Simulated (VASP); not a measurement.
Write the native input for VASP 6.6.1 that does the following.

```yaml
Task: density of states
Functional: PBE
Potentials_or_basis: VASP PAW PBE potentials, release 64 (Ce, Si, Ti_sv, C)
Cutoff: 520 eV
k_mesh: 6 × 6 × 5
Occupations: methfessel-paxton, width 0.1998 eV
Spin: collinear spin, zero start
Starting_moments: "[0.0, 0.0, 0.0, 0.0, 0.0, 0.0] μB"
Dipole_correction: no
k_mesh_for_the_DOS: 9 × 9 × 8
Occupations_for_the_DOS: tetrahedron
Further_INCAR_settings: ALGO = Normal; EDIFF = 1e-06
```

CeTi2Si2C:

```xyz
6
Lattice="4.1201 0.0000 0.0000 0.0000 4.1201 0.0000 0.0000 0.0000 5.4267" Properties=species:S:1:pos:R:3 pbc="T T T"
Ce    0.0000    0.0000    0.0000
Si    2.0600    2.0600    1.2156
Si    2.0600    2.0600    4.2112
Ti    0.0000    2.0600    2.7134
Ti    2.0600    0.0000    2.7134
C     0.0000    0.0000    2.7134
```

The input as run:

POSCAR

```
CeTi2Si2C
1.0
    4.1200979800      0.0000000000      0.0000000000
    0.0000000000      4.1200979800      0.0000000000
    0.0000000000      0.0000000000      5.4267454100
Ce Si Ti C
1 2 2 1
Direct
    0.0000000000      0.0000000000      0.0000000000
    0.5000000000      0.5000000000      0.2240000000
    0.5000000000      0.5000000000      0.7760000000
    0.0000000000      0.5000000000      0.5000000000
    0.5000000000      0.0000000000      0.5000000000
    0.0000000000      0.0000000000      0.5000000000
```

INCAR.step1

```
SYSTEM = CeTi2Si2C
PREC = Accurate ; ENCUT = 520
EDIFF = 1E-6 ; ISMEAR = 1
SIGMA = 0.1998 ; LREAL = .False.
LASPH = .True. ; NELM = 150
ALGO = Normal ; ISIF = 2
LWAVE = .False. ; LCHARG = .True.
ISPIN = 2 ; MAGMOM = 0 0 0 0 0 0
LMAXMIX = 6 ; GGA = PE
NBANDS = 37
```

KPOINTS.step1

```
Automatic mesh
0
Gamma
  6 6 5
  0 0 0
```

INCAR.step2

```
SYSTEM = CeTi2Si2C
PREC = Accurate ; ENCUT = 520
EDIFF = 1E-6 ; ISMEAR = -5
SIGMA = 0.1998 ; LREAL = .False.
LASPH = .True. ; NELM = 150
ALGO = Normal ; ISIF = 2
LWAVE = .False. ; LCHARG = .False.
ISPIN = 2 ; MAGMOM = 0 0 0 0 0 0
LORBIT = 11 ; LMAXMIX = 6
GGA = PE ; NEDOS = 2001
ICHARG = 11
```

KPOINTS.step2

```
Automatic mesh
0
Gamma
  9 9 8
  0 0 0
```

Potentials or basis: VASP PAW PBE potentials, release 64 (Ce, Si, Ti_sv, C).

Launch:

```sh
$ cat potpaw_PBE.64/Ce/POTCAR potpaw_PBE.64/Si/POTCAR potpaw_PBE.64/Ti_sv/POTCAR potpaw_PBE.64/C/POTCAR > POTCAR
$ cp INCAR.step1 INCAR
$ cp KPOINTS.step1 KPOINTS
$ mpirun -np 1 vasp_std > vasp.out
$ cp INCAR.step2 INCAR
$ cp KPOINTS.step2 KPOINTS
$ mpirun -np 1 vasp_std > vasp.out
```

Results of the run:

```yaml
Net_moment: 0.00 μB per cell
Valence_electrons_inside_the_program's_atomic_spheres: Ce 9.63; Si 1.73; Ti 10.49; C 2.40
```

Caveat: the magnetic or orbital state may not be the lowest; spin-orbit coupling is left out, which moves the levels of the heavy elements; without U or exact exchange the f levels are misplaced, which can close gaps and shift moments and volumes.

Run time: 12 min on 1 thread of Intel(R) Xeon(R) Platinum 8124M CPU @ 3.00GHz (Skylake/Cascade Lake), on a shared host, peak memory 0.48 GiB.
